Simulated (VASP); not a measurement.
# Ge (P6_3/mmc) in VASP: relaxation of cell and atoms with r2SCAN

Aim: the relaxation of cell and atoms of Ge with r2SCAN.

All numbers are computed with VASP 6.6.1; they aren't measurements. Logs are shortened: lines on timing, memory, paths and dates and some standing lists are left out, and cuts for length are marked.

## Step 1: The cell of the first run

The structure is hexagonal, space group P6_3/mmc (No. 194). Conventional cell: a = 3.004 Å, b = 3.004 Å, c = 4.754 Å, α = 90.00°, β = 90.00°, γ = 120.00°. Ge (site symmetry -6m2) has 12 Ge at 2.94 to 3.00 Å within 3.9 Å.

This isn't the form of Ge at room conditions, which is diamond.

## Step 2: Relaxation of cell and atoms, r2SCAN

The input, POSCAR:

```
Ge
1.0
    3.0043359457      0.0000000000      0.0000000000
   -1.5021679729      2.6018312505      0.0000000000
    0.0000000000      0.0000000000      4.7543790425
Ge
2
Direct
    0.3333333333      0.6666666667      0.2500000000
    0.6666666667      0.3333333333      0.7500000000
```

The input, INCAR.step1:

```
SYSTEM = Ge
PREC     = Accurate       ! precision mode
ENCUT    = 600            ! plane-wave cutoff, eV
ISMEAR   = 0              ! smearing method
SIGMA    = 0.1            ! smearing width, eV
LREAL    = .False.        ! projectors in reciprocal space
LASPH    = .True.         ! aspherical terms in the spheres
NELM     = 80             ! most SCF steps
GGA      = PE             ! functional
ALGO     = Normal         ! electronic algorithm
EDIFF    = 1E-4           ! SCF threshold, eV
LWAVE    = .True.         ! write WAVECAR
LCHARG   = .False.        ! write CHGCAR
```

The input, INCAR.step2:

```
SYSTEM = Ge
PREC     = Accurate       ! precision mode
ENCUT    = 600            ! plane-wave cutoff, eV
EDIFF    = 1E-6           ! SCF threshold, eV
ISMEAR   = 0              ! smearing method
SIGMA    = 0.1            ! smearing width, eV
LREAL    = .False.        ! projectors in reciprocal space
LASPH    = .True.         ! aspherical terms in the spheres
NELM     = 80             ! most SCF steps
ALGO     = Normal         ! electronic algorithm
ISIF     = 3              ! what is computed and relaxed
LWAVE    = .False.        ! write WAVECAR
LCHARG   = .False.        ! write CHGCAR
METAGGA  = R2SCAN         ! meta-GGA
LMIXTAU  = .True.       
IBRION   = 2              ! ionic algorithm
NSW      = 80             ! ionic steps
EDIFFG   = -0.01          ! ionic threshold
ISTART   = 1
```

The input, KPOINTS:

```
Automatic mesh
0
Gamma
  18 18 10
  0 0 0
```

Potentials or basis: VASP PAW PBE potentials, release 64 (Ge_d).

The run is started by

```
cat potpaw_PBE.64/Ge_d/POTCAR > POTCAR
cp INCAR.step1 INCAR
mpirun -np 1 vasp_std > vasp.out
cp INCAR.step2 INCAR
mpirun -np 1 vasp_std > vasp.out
```

OUTCAR:

```text
SYSTEM = Ge
   PREC = Accurate
   ENCUT = 600
   EDIFF = 1E-6
   ISMEAR = 0
   LREAL = .False.
   LASPH = .True.
   NELM = 80
   ISIF = 3
   METAGGA = R2SCAN
   IBRION = 2
   NSW = 80
   EDIFFG = -0.01
   ISTART = 1

 ion  position               nearest neighbor table
   1  0.333  0.667  0.250-
   2  0.667  0.333  0.750-

  LATTYP: Found a hexagonal cell.
 ALAT       =     3.0043359457
 C/A-ratio  =     1.5825057944

  Lattice vectors:

 A1 = (   3.0043359457,   0.0000000000,   0.0000000000)
 A2 = (  -1.5021679729,   2.6018312505,   0.0000000000)
 A3 = (   0.0000000000,   0.0000000000,   4.7543790425)

Analysis of symmetry for initial positions (statically):
=====================================================================
 Subroutine PRICEL returns:
 Original cell was already a primitive cell.

 Routine SETGRP: Setting up the symmetry group for a
 hexagonal supercell.

 Subroutine GETGRP returns: Found 24 space group operations
 (whereof 12 operations were pure point group operations)
 out of a pool of 24 trial point group operations.

The static configuration has the point symmetry D_3d.
 The point group associated with its full space group is D_6h.

Analysis of symmetry for dynamics (positions and initial velocities):
=====================================================================
 Subroutine PRICEL returns:
 Original cell was already a primitive cell.

 Routine SETGRP: Setting up the symmetry group for a
 hexagonal supercell.

 Subroutine GETGRP returns: Found 24 space group operations
 (whereof 12 operations were pure point group operations)
 out of a pool of 24 trial point group operations.

The dynamic configuration has the point symmetry D_3d.
 The point group associated with its full space group is D_6h.

 Subroutine INISYM returns: Found 24 space group operations
 (whereof 12 operations are pure point group operations),
 and found     1 'primitive' translations

----------------------------------------------------------------------------------------

                                     Primitive cell

  volume of cell :      37.1639

  direct lattice vectors                    reciprocal lattice vectors
     3.004335946  0.000000000  0.000000000     0.332852257  0.192172340  0.000000000
    -1.502167973  2.601831251  0.000000000     0.000000000  0.384344680  0.000000000
     0.000000000  0.000000000  4.754379043     0.000000000  0.000000000  0.210332410

  length of vectors
     3.004335946  3.004335946  4.754379043     0.384344680  0.384344680  0.210332410

  position of ions in fractional coordinates (direct lattice)
     0.333333333  0.666666667  0.250000000
     0.666666667  0.333333333  0.750000000

  ion indices of the primitive-cell ions
   primitive index   ion index
                 1           1
                 2           2

----------------------------------------------------------------------------------------

 KPOINTS: Automatic mesh

Automatic generation of k-mesh.
 Grid dimensions read from file:
 generate k-points for:   18   18   10

 Generating k-lattice:

  Cartesian coordinates                     Fractional coordinates (reciprocal lattice)
     0.018491792  0.010676241  0.000000000     0.055555556  0.000000000  0.000000000
     0.000000000  0.021352482  0.000000000     0.000000000  0.055555556  0.000000000
     0.000000000  0.000000000  0.021033241     0.000000000  0.000000000  0.100000000

  Length of vectors
     0.021352482  0.021352482  0.021033241

  Shift w.r.t. Gamma in fractional coordinates (k-lattice)
     0.000000000  0.000000000  0.000000000

 Subroutine IBZKPT returns following result:
 ===========================================

 Found    222 irreducible k-points:

 Following reciprocal coordinates:
            Coordinates               Weight
  0.000000  0.000000  0.000000      1.000000
  0.055556 -0.000000  0.000000      6.000000
  0.111111 -0.000000  0.000000      6.000000
  0.166667 -0.000000  0.000000      6.000000
  0.222222 -0.000000  0.000000      6.000000
  0.277778  0.000000  0.000000      6.000000
[... 16 lines left out ...]
  0.333333  0.111111  0.000000     12.000000
  0.388889  0.111111  0.000000     12.000000
 [... further k-points ...]
   k-points           NKPTS =    222   k-points in BZ     NKDIM =    222   number of bands    NBANDS=     18
   number of dos      NEDOS =    301   number of ions     NIONS =      2
   total plane-waves  NPLWV =  23040
   dimension x,y,z NGX =    24 NGY =   24 NGZ =   40
   dimension x,y,z NGXF=    48 NGYF=   48 NGZF=   80
   ions per type =               2
   NGX,Y,Z   is equivalent  to a cutoff of  13.28, 13.28, 13.99 a.u.
   NGXF,Y,Z  is equivalent  to a cutoff of  26.56, 26.56, 27.97 a.u.
 SYSTEM =  Ge
   PREC   = accura    normal or accurate (medium, high low for compatibility)
   ISTART =      1    job   : 0-new  1-cont  2-samecut
   ICHARG =      0    charge: 1-file 2-atom 10-const
   ISPIN  =      1    spin polarized calculation?
   LNONCOLLINEAR =      F non collinear calculations
   LSORBIT =      F    spin-orbit coupling
   LASPH  =      T    aspherical Exc in radial PAW
   ENCUT  =  600.0 eV  44.10 Ry    6.64 a.u.   6.00  6.00  9.50*2*pi/ulx,y,z
   NELM   =     80;   NELMIN=  2; NELMDL=  0     # of ELM steps
   EDIFF  = 0.1E-05   stopping-criterion for ELM
   LREAL  =      F    real-space projection
   EDIFFG = -.1E-01   stopping-criterion for IOM
   NSW    =     80    number of steps for IOM
   IBRION =      2    ionic relax: 0-MD 1-quasi-New 2-CG
   NFREE  =      1    steps in history (QN), initial steepest desc. (CG)
   ISIF   =      3    stress and relaxation
   ISYM   =      2    0-nonsym 1-usesym 2-fastsym
   POTIM  = 0.5000    time-step for ionic-motion
   TEBEG  =    0.0;   TEEND  =   0.0 temperature during run
   PSTRESS=    0.0 pullay stress
   NELECT =      28.0000    total number of electrons
   NUPDOWN=      -1.0000    fix difference up-down
   EMIN   =  10.00;   EMAX   =-10.00  energy-range for DOS
   EFERMI =   0.00;   METHOD = LEGACY
   ISMEAR =     0;   SIGMA  =   0.10  broadening in eV -4-tet -1-fermi 0-gaus
   EFERMI_NEDOS =   21; number of points for ismear=-14 and -15
   IALGO  =     38    algorithm
   IMIX   =      4    mixing-type and parameters
     AMIX     =   0.40;   BMIX     =  1.00
     AMIX_MAG =   1.60;   BMIX_MAG =  1.00
  volume/ion in A,a.u.               =      18.58       125.40
  Fermi-wavevector in a.u.,A,eV,Ry     =   1.489660  2.815048 30.192493  2.219086
  Thomas-Fermi vector in A             =   2.602540
   LORBIT       =      0    0 simple, 1 ext, 2 COOP (PROOUT), +10 PAW based schemes
   METAGGA = R2SCAN    functional components
   LHFCALC =     F    Hartree Fock is set to
   AEXX    =    0.0000 exact exchange contribution
   IVDW    =     0    specifies the selected vdW correction
   LEPSILON=     F    determine dielectric tensor
   LRPA    =     F    only Hartree local field effects (RPA)
 conjugate gradient relaxation of ions
 non-spin polarized calculation
 Gauss-broadening in eV      SIGMA  =   0.10
  energy-cutoff  :      600.00
  volume of cell :       37.16
 maximum number of plane-waves:      1264
   NGX = 13   NGY = 13   NGZ = 19

--------------------------------------- Ionic step        1  -------------------------------------------

 number of electron      28.0000001 magnetization

 Free energy of the ion-electron system (eV)
  ---------------------------------------------------
  ext. energy  EPLUGINS =         0.00000000
  ---------------------------------------------------
  free energy    TOTEN  =       -26.59275610 eV

  energy without entropy =      -26.58749996  energy(sigma->0) =      -26.59012803

------------------------ aborting loop because EDIFF is reached ----------------------------------------

  FORCE on cell =-STRESS in cart. coord.  units (eV):
  Direction    XX          YY          ZZ          XY          YZ          ZX
  --------------------------------------------------------------------------------------
  -------------------------------------------------------------------------------------
  Total        0.1059865      0.1059865      0.1213332     -0.0000000      0.0000000      0.0000000
  in kB        4.5691970      4.5691970      5.2308063     -0.0000000      0.0000000      0.0000000
  external PRESSURE =       4.7897334 kB  Pullay stress =       0.0000000 kB

 VOLUME and BASIS-vectors are now :
 -----------------------------------------------------------------------------
  energy-cutoff  :      600.00
  volume of cell :       37.16
      direct lattice vectors                 reciprocal lattice vectors
     3.004335946  0.000000000  0.000000000     0.332852257  0.192172340  0.000000000
    -1.502167973  2.601831251  0.000000000     0.000000000  0.384344680  0.000000000
     0.000000000  0.000000000  4.754379043     0.000000000  0.000000000  0.210332410
[... 37 lines left out ...]
 POSITION                                       TOTAL-FORCE (eV/Angst)
 -----------------------------------------------------------------------------------
     -0.00000      1.73899      1.19207         0.000000      0.000000      0.000000
      1.50601      0.86949      3.57622        -0.000000     -0.000000     -0.000000
 -----------------------------------------------------------------------------------
    total drift:                               -0.000000      0.000000      0.000000

  FREE ENERGIE OF THE ION-ELECTRON SYSTEM (eV)
  ---------------------------------------------------
  free  energy   TOTEN  =       -26.5930594276 eV

  energy  without entropy=      -26.5877123883  energy(sigma->0) =      -26.59038591

--------------------------------------- Ionic step        3  -------------------------------------------

 number of electron      28.0000003 magnetization

 Free energy of the ion-electron system (eV)
  ---------------------------------------------------
  ext. energy  EPLUGINS =         0.00000000
  ---------------------------------------------------
  free energy    TOTEN  =       -26.59307929 eV

  energy without entropy =      -26.58775063  energy(sigma->0) =      -26.59041496

 E-fermi :   6.7932     XC(G=0): -12.5238

 val. band max:        6.7921566422   @ k =   0.2778   0.2222   0.2000
 cond. band min:       6.8094929056   @ k =   0.2222   0.0556   0.4000
 fundamental gap:      0.0173362634
 Fermi energy:         6.7932020090

 k-point     1 :       0.0000    0.0000    0.0000
  band No.  band energies     occupation
      1     -18.7249      2.00000
      2     -18.7127      2.00000
      3     -18.7127      2.00000
      4     -18.7119      2.00000
      5     -18.7038      2.00000
      6     -18.7038      2.00000
[... 10 lines left out ...]
     17      15.7110      0.00000
     18      17.1062      0.00000
[... 463 lines left out ...]
 k-point    24 :       0.3889    0.1111    0.0000
  band No.  band energies     occupation
      1     -18.7632      2.00000
      2     -18.7452      2.00000
      3     -18.7154      2.00000
      4     -18.7091      2.00000
      5     -18.6686      2.00000
      6     -18.6675      2.00000
[... 10 lines left out ...]
     17       8.9192      0.00000
     18      12.5192      0.00000

 [... further k-points ...]
[... 5 lines left out ...]
  --------------------------------------------------------------------------------------
  -------------------------------------------------------------------------------------
  Total        0.0023768      0.0023768      0.0132292     -0.0000000      0.0000000     -0.0000000
  in kB        0.1018208      0.1018208      0.5667332     -0.0000000      0.0000000     -0.0000000
  external PRESSURE =       0.2567916 kB  Pullay stress =       0.0000000 kB

 VOLUME and BASIS-vectors are now :
 -----------------------------------------------------------------------------
  energy-cutoff  :      600.00
  volume of cell :       37.40
      direct lattice vectors                 reciprocal lattice vectors
     3.010379192 -0.000000000  0.000000000     0.332184066  0.191786560 -0.000000000
    -1.505189596  2.607064856 -0.000000000     0.000000000  0.383573120 -0.000000000
     0.000000000  0.000000000  4.765327284    -0.000000000 -0.000000000  0.209849175

 POSITION                                       TOTAL-FORCE (eV/Angst)
 -----------------------------------------------------------------------------------
     -0.00000      1.73804      1.19133         0.000000     -0.000000      0.000000
      1.50519      0.86902      3.57400        -0.000000      0.000000     -0.000000
 -----------------------------------------------------------------------------------
    total drift:                               -0.000000      0.000000      0.000000

  FREE ENERGIE OF THE ION-ELECTRON SYSTEM (eV)
  ---------------------------------------------------
  free  energy   TOTEN  =       -26.5930792857 eV

  energy  without entropy=      -26.5877506289  energy(sigma->0) =      -26.59041496

 reached required accuracy - stopping structural energy minimisation
```

Wall time 13 min (1 thread of Oxide Virtual Turin-like, shared host); peak memory 0.25 GiB.

What came out:

```
Free energy                           : -26.5931 eV
Relaxed volume                        : 18.70 Å³/atom
Relaxed cell                          : a = 3.010 Å, b = 3.010 Å, c = 4.765 Å, α = 90.00°, β = 90.00°, γ = 120.00°
Space group after relaxing (to 0.1 Å) : P6_3/mmc (No. 194)
Energy gained by relaxing             : 0.2 meV/atom
Ionic steps                           : 3
Pressure after relaxing               : 0.0 GPa
Band gap on the k mesh                : zero (bands 14 and 15 overlap by 10.08 eV)
```

The path:
| step | energy change (eV) | largest force (eV/Å) | pressure (GPa) | volume (Å³) |
| --- | --- | --- | --- | --- |
| 1 | 0.0000 | 0.0000 | 0.48 | 37.16 |
| 2 | -0.0003 | 0.0000 | -0.09 | 37.46 |
| 3 | -0.0003 | 0.0000 | 0.03 | 37.40 |

Final structure:
```xyz
2
Lattice="3.0104 0.0000 0.0000 -1.5052 2.6071 0.0000 0.0000 0.0000 4.7653" Properties=species:S:1:pos:R:3 pbc="T T T"
Ge    0.0000    1.7380    1.1913
Ge    1.5052    0.8690    3.5740
```

Caveat: the PAW data sets were made with another functional, which shifts forces and pressure a little. Zero-point motion and thermal expansion aren't in these numbers.
